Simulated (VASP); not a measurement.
# RuW9 (v1.u) in VASP: single point with PBE

Aim: the single point of RuW9 (v1.u) with PBE.

Program: VASP 6.6.1. These are calculated values, not measurements. Logs are shortened: lines on timing, memory, paths and dates and some standing lists are left out, and cuts for length are marked.

### 1 The cell of the first run

The cell holds a slab with vacuum, 10 atoms: a = 3.184 Å, b = 4.502 Å, c = 21.005 Å, α = 90.00°, β = 90.00°, γ = 90.00°.

### 2 Single point, PBE

The input, INCAR:

```
PREC     = Accurate       # precision mode
ENCUT    = 520            # plane-wave cutoff, eV
EDIFF    = 1E-6           # SCF threshold, eV
ISMEAR   = 1              # smearing method
SIGMA    = 0.1            # smearing width, eV
LREAL    = False          # projectors in reciprocal space
LASPH    = True           # aspherical terms in the spheres
NELM     = 100            # most SCF steps
ALGO     = Normal         # electronic algorithm
ISIF     = 2              # what is computed and relaxed
LWAVE    = False          # write WAVECAR
LCHARG   = True           # write CHGCAR
LDIPOL   = True         
IDIPOL   = 3            
DIPOL    = 0.5 0.5 0.500
GGA      = PE             # functional
LELF     = True           # ELF
LVHAR    = True         
LVACPOTAV= True         
NBANDS   = 81             # bands
```

The input, KPOINTS:

```
Automatic mesh
0
Gamma
  12 8 1
```

The input, POSCAR:

```
RuW9
1.0
    1.8381193119      2.5994932959      0.0000000000
   -3.6762387237      2.5994932951      0.0000000000
    0.0000000000      0.0000000000     21.0048631033
W Ru
9 1
Direct
    0.0000000000      0.0000000000      0.2907773191
    0.5000000000      0.5000000000      0.2906260960
    0.5000000000      1.0000000000      0.3935737206
    1.0000000000      0.5000000000      0.3937628492
    0.0000000000      1.0000000000      0.4994723038
    0.5000000000      0.5000000000      0.5020039106
    0.0000000000      0.5000000000      0.6094273451
    0.0000000000      1.0000000000      0.7077379665
    0.5000000000      0.5000000000      0.7079376405
    0.5000000000      1.0000000000      0.6046952837
```

Potentials or basis: VASP PAW PBE potentials, release 64 (W_sv, Ru_pv).

On the command line:

```sh
> cat potpaw_PBE.64/W_sv/POTCAR potpaw_PBE.64/Ru_pv/POTCAR > POTCAR
> mpirun -np 1 vasp_std > vasp.out
```

OUTCAR:

```text
PREC = Accurate
   ENCUT = 520
   EDIFF = 1E-6
   ISMEAR = 1
   LREAL = False
   LASPH = True
   NELM = 100
   ISIF = 2
   GGA = PE

 ion  position               nearest neighbor table
   1  0.000  0.000  0.291-   3 2.68   3 2.68   2 2.76   2 2.76   2 2.76   2 2.76   4 3.12   4 3.12

   2  0.500  0.500  0.291-   4 2.69   4 2.69   1 2.76   1 2.76   1 2.76   1 2.76   3 3.12   3 3.12

   3  0.500  0.000  0.394-   1 2.68   1 2.68   5 2.74   5 2.74   4 2.76   4 2.76   4 2.76   4 2.76
                             2 3.12   2 3.12   6 3.20   6 3.20
   4  0.000  0.500  0.394-   2 2.69   2 2.69   3 2.76   3 2.76   3 2.76   3 2.76   6 2.78   6 2.78
                             1 3.12   1 3.12   5 3.16   5 3.16
   5  0.000  0.000  0.499-  10 2.72  10 2.72   3 2.74   3 2.74   6 2.76   6 2.76   6 2.76   6 2.76
                             4 3.16   4 3.16   7 3.23   7 3.23
   6  0.500  0.500  0.502-   5 2.76   5 2.76   5 2.76   5 2.76   7 2.76   7 2.76   4 2.78   4 2.78
                            10 3.12  10 3.12   3 3.20   3 3.20
   7  0.000  0.500  0.609-   9 2.61   9 2.61  10 2.76  10 2.76  10 2.76  10 2.76   6 2.76   6 2.76
                             8 3.05   8 3.05   5 3.23   5 3.23
   8  0.000  0.000  0.708-  10 2.69  10 2.69   9 2.76   9 2.76   9 2.76   9 2.76   7 3.05   7 3.05

   9  0.500  0.500  0.708-   7 2.61   7 2.61   8 2.76   8 2.76   8 2.76   8 2.76  10 3.13  10 3.13

  10  0.500  0.000  0.605-   8 2.69   8 2.69   5 2.72   5 2.72   7 2.76   7 2.76   7 2.76   7 2.76
                             6 3.12   6 3.12   9 3.13   9 3.13

  LATTYP: Found a simple orthorhombic cell.
 ALAT       =     3.1837160678
 B/A-ratio  =     1.4142135814
 C/A-ratio  =     6.5975930818

  Lattice vectors:

 A1 = (   1.8381193119,   2.5994932959,   0.0000000000)
 A2 = (  -3.6762387237,   2.5994932951,   0.0000000000)
 A3 = (   0.0000000000,   0.0000000000,  21.0048631033)

Analysis of symmetry for initial positions (statically):
=====================================================================
 Subroutine PRICEL returns:
 Original cell was already a primitive cell.

 Routine SETGRP: Setting up the symmetry group for a
 simple orthorhombic supercell.

 Subroutine GETGRP returns: Found  4 space group operations
 (whereof  4 operations were pure point group operations)
 out of a pool of  8 trial point group operations.

The static configuration has the point symmetry C_2v.

Analysis of symmetry for dynamics (positions and initial velocities):
=====================================================================
 Subroutine PRICEL returns:
 Original cell was already a primitive cell.

 Routine SETGRP: Setting up the symmetry group for a
 simple orthorhombic supercell.

 Subroutine GETGRP returns: Found  4 space group operations
[... 132 lines left out ...]
   EMIN   =  10.00;   EMAX   =-10.00  energy-range for DOS
   EFERMI =   0.00;   METHOD = LEGACY
   ISMEAR =     1;   SIGMA  =   0.10  broadening in eV -4-tet -1-fermi 0-gaus
   EFERMI_NEDOS =   21; number of points for ismear=-14 and -15
   IALGO  =     38    algorithm
   IMIX   =      4    mixing-type and parameters
     AMIX     =   0.40;   BMIX     =  1.00
     AMIX_MAG =   1.60;   BMIX_MAG =  1.00
  volume/ion in A,a.u.               =      30.11       203.19
  Fermi-wavevector in a.u.,A,eV,Ry     =   1.268283  2.396708 21.885556  1.608543
  Thomas-Fermi vector in A             =   2.401386
   LORBIT       =      0    0 simple, 1 ext, 2 COOP (PROOUT), +10 PAW based schemes
   GGA     = PE    functional components
   LHFCALC =     F    Hartree Fock is set to
   AEXX    =    0.0000 exact exchange contribution
   IVDW    =     0    specifies the selected vdW correction
   LEPSILON=     F    determine dielectric tensor
   LRPA    =     F    only Hartree local field effects (RPA)
 non-spin polarized calculation
 Methfessel and Paxton  Order N= 1 SIGMA  =   0.10
  energy-cutoff  :      520.00
  volume of cell :      301.09
 maximum number of plane-waves:      8184
 NGX is ok and might be reduce to    24
   NGX = 11   NGY = 17   NGZ = 79

 dipolmoment           0.000000      0.000000     -0.000889 electrons x Angstroem

 number of electron     139.9999984 magnetization

 dipolmoment           0.000000      0.000000      0.005344 electrons x Angstroem

 Free energy of the ion-electron system (eV)
  ---------------------------------------------------
  ext. energy  EPLUGINS =         0.00000000
  ---------------------------------------------------
  free energy    TOTEN  =      -119.17869677 eV

  energy without entropy =     -119.17901545  energy(sigma->0) =     -119.17880300

 E-fermi :   3.7946     XC(G=0):  -8.1618

 val. band max:        3.7888188168   @ k =   0.3333   0.3750   0.0000
 cond. band min:       3.7997297199   @ k =   0.1667   0.1250   0.0000
 fundamental gap:      0.0109109031
 Fermi energy:         3.7945926446

 k-point     1 :       0.0000    0.0000    0.0000
  band No.  band energies     occupation
      1     -70.5853      2.00000
      2     -70.4678      2.00000
      3     -70.4051      2.00000
      4     -70.3561      2.00000
      5     -70.2659      2.00000
      6     -70.2301      2.00000
[... 2005 lines left out ...]
     80       5.2145     -0.00000
     81       5.3977     -0.00000

 [... further k-points ...]
[... 5 lines left out ...]
  --------------------------------------------------------------------------------------
  -------------------------------------------------------------------------------------
  Total       -7.1261191     -8.3662376      0.3809779     -1.7537923      0.0000000      0.0000000
  in kB      -37.9192853    -44.5181655      2.0272479     -9.3322255      0.0000000      0.0000000
  external PRESSURE =     -26.8034010 kB  Pullay stress =       0.0000000 kB

 VOLUME and BASIS-vectors are now :
 -----------------------------------------------------------------------------
  energy-cutoff  :      520.00
  volume of cell :      301.09
      direct lattice vectors                 reciprocal lattice vectors
     1.838119312  2.599493296  0.000000000     0.181344772  0.256460239  0.000000000
    -3.676238724  2.599493295  0.000000000    -0.181344772  0.128230116  0.000000000
     0.000000000  0.000000000 21.004863103     0.000000000  0.000000000  0.047608023

 POSITION                                       TOTAL-FORCE (eV/Angst)
 -----------------------------------------------------------------------------------
      0.00000      0.00000      6.10774        -0.000000      0.000000     -0.031502
     -0.91906      2.59949      6.10456        -0.000000      0.000000     -0.032249
      0.91906      1.29975      8.26696        -0.000000     -0.000000      0.006070
     -1.83812      1.29975      8.27093         0.000000      0.000000      0.002501
      0.00000      0.00000     10.49135        -0.000000      0.000000      0.011014
     -0.91906      2.59949     10.54452        -0.000000      0.000000     -0.002063
     -1.83812      1.29975     12.80094        -0.000000      0.000000     -0.016100
      0.00000      0.00000     14.86594        -0.000000      0.000000      0.020733
     -0.91906      2.59949     14.87013        -0.000000     -0.000000      0.047174
      0.91906      1.29975     12.70154         0.000000      0.000000     -0.005576
 -----------------------------------------------------------------------------------
    total drift:                               -0.000000      0.000000     -0.002711

  FREE ENERGIE OF THE ION-ELECTRON SYSTEM (eV)
  ---------------------------------------------------
  free  energy   TOTEN  =      -119.1786967748 eV

  energy  without entropy=     -119.1790154521  energy(sigma->0) =     -119.17880300

 vacuum level on the upper side and lower side of the slab         8.664         8.593
```

OSZICAR:

```text
N       E                     dE             d eps       ncg     rms          rms(c)
DAV:   1     0.194077755086E+04    0.19408E+04   -0.87250E+04  6422   0.181E+03
DAV:   2    -0.179472382763E+02   -0.19587E+04   -0.19239E+04  6189   0.584E+02
DAV:   3    -0.121039362213E+03   -0.10309E+03   -0.98911E+02  7016   0.129E+02
[... 24 lines left out ...]
DAV:  28    -0.119178529503E+03   -0.86206E-04   -0.11800E-04  7452   0.545E-02    0.284E-02
DAV:  29    -0.119178639561E+03   -0.11006E-03   -0.97676E-05  6924   0.430E-02    0.188E-02
DAV:  30    -0.119178682638E+03   -0.43077E-04   -0.21441E-05  6580   0.169E-02    0.209E-02
DAV:  31    -0.119178690065E+03   -0.74269E-05   -0.80814E-06  5492   0.139E-02    0.148E-02
DAV:  32    -0.119178696788E+03   -0.67226E-05   -0.30384E-06  4748   0.649E-03    0.108E-02
DAV:  33    -0.119178696775E+03    0.12740E-07   -0.19736E-06  4292   0.667E-03
   1 F= -.11917870E+03 E0= -.11917880E+03  d E =0.318677E-03
```

stdout:

```text
POSCAR found type information on POSCAR W Ru
 POSCAR found :  2 types and      10 ions
 scaLAPACK will be used
 LDA part: xc-table for (Slater+PW92), standard interpolation
 POSCAR, INCAR and KPOINTS ok, starting setup
 FFT: planning ... GRIDC
 FFT: planning ... GRID_SOFT
 FFT: planning ... GRID
 WAVECAR not read
 entering main loop
 -----------------------------------------------------------------------------
|                                                                             |
|           W    W    AA    RRRRR   N    N  II  N    N   GGGG   !!!           |
|           W    W   A  A   R    R  NN   N  II  NN   N  G    G  !!!           |
|           W    W  A    A  R    R  N N  N  II  N N  N  G       !!!           |
|           W WW W  AAAAAA  RRRRR   N  N N  II  N  N N  G  GGG   !            |
|           WW  WW  A    A  R   R   N   NN  II  N   NN  G    G                |
|           W    W  A    A  R    R  N    N  II  N    N   GGGG   !!!           |
|                                                                             |
|     Did not find any points to average over, which means that no vacuum     |
|     field-free region was found. Please increase the size of  your cell     |
|     in the dimension of the dipole correction to obtain accurate            |
|     workfunction values.                                                    |
|                                                                             |
 -----------------------------------------------------------------------------
```

Run time: 42 min. Hardware: 1 thread of Intel Xeon 6975P-C (Granite Rapids), shared host; peak memory 0.75 GiB.

Results:

```yaml
Free_energy: -119.1787 eV
Largest_force: 0.047 eV/Å
Band_gap_on_the_k_mesh: zero (band 70 reaches 4.88 eV, above the bottom of band 71 at 3.03 eV)
```

Forces on the atoms (eV/Å):
```
W    0.000  0.000 -0.032
W    0.000  0.000 -0.032
W    0.000  0.000  0.006
W    0.000  0.000  0.003
W    0.000  0.000  0.011
W    0.000  0.000 -0.002
W    0.000  0.000 -0.016
W    0.000  0.000  0.021
W    0.000  0.000  0.047
Ru   0.000  0.000 -0.006
```

Caveat: spin-orbit coupling is left out, which moves the levels of the heavy elements.
